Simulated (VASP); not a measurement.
A run of VASP 6.6.1:

File INCAR:

```
  PREC = Accurate
  ENCUT = 500
  EDIFF = 1E-6
  ISMEAR = 0
  SIGMA = 0.1
  LREAL = F
  LASPH = T
  NELM = 120
  ALGO = Normal
  ISIF = 2
  LWAVE = F
  LCHARG = T
  GGA = PS
  LELF = T
  LVHAR = T
  NBANDS = 17
  GGA_COMPAT = F
```

Contents of KPOINTS:

```
Automatic mesh
0
Gamma
  12 12 7
```

The input POSCAR:

```
Hf
1.0
    3.1834311846      0.0000000000      0.0000000000
   -1.5917155923      2.7569322771      0.0000000000
    0.0000000000      0.0000000000      4.9743083554
Hf
2
Direct
    0.3333333333      0.6666666667      0.2500000000
    0.6666666667      0.3333333333      0.7500000000
```

Potentials or basis: VASP PAW PBE potentials, release 64 (Hf_pv).

Run with:

```bash
$ cat potpaw_PBE.64/Hf_pv/POTCAR > POTCAR
$ mpirun -np 1 vasp_std > vasp.out
```

Hardware: 1 thread of Intel Xeon 8481C (shared host).

Question: Estimate the wall time of this run.

Answer: It took 27 s on 1 thread of Intel Xeon 8481C, on a shared host, peak memory 0.18 GiB. Counts: scf iterations 11, k points 76.
